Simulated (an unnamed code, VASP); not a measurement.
# Two plane-wave programs on ZnSe

```
Zn Se
1.0
     0.00000    2.63394    2.97385
     2.97385    0.00000    2.97385
     2.97385    2.63394    0.00000
Zn Se
1 1
Direct
  0.00000 0.00000 0.00000
  0.75000 0.75000 0.75000
```

Alike in both runs: task single point; functional LDA; k mesh 10 × 10 × 10; occupations gaussian, width 0.05 eV; no spin polarisation.

|  | VASP | unnamed code |
| --- | --- | --- |
| version | VASP 6.6.1 | unnamed code |
| potentials or method | VASP PAW LDA potentials, release 64 (Zn, Se), cutoff 520 eV | scalar-relativistic, plane waves, PAW |
| valence electrons in the cell | 18 | 28 |

```csv
,VASP,unnamed code,unnamed code less VASP
gap on the k mesh at the Fermi level (eV),0.70,0.66,-0.038
least direct gap on the mesh (eV),0.70,0.66,-0.038
pressure (GPa),-4.6,-4.9,-0.28
"traceless stress, the component that is largest in VASP (GPa)",2.63,2.66,+0.026
```

LDA's correlation is that of Perdew and Zunger in VASP and of Perdew and Wang (1992) in the unnamed code. VASP's potentials hold 18 valence electrons a cell and the unnamed code's 28, so a difference there can come from the potentials and not from the codes.

Time and hardware:

|  | VASP | unnamed code |
| --- | --- | --- |
| wall time | not given | 6.8 s |
| run on | 1 core | 1 thread |
| processor | Intel Xeon 6975P-C (Granite Rapids) | Intel Xeon 6975P-C (Granite Rapids) |
| launch command | `mpirun -np 1 vasp_std > vasp.out` | `dft run input.yaml --threads 1 --pin off --max-ram 2048MiB --backend cpu --events-out ev --progress --plain --runs-dir out` |

Each time is that of a single run on a shared host, so it is rough. A run may also have computed things that aren't shown. The unnamed code was a development build. These times show the scale of the cost.
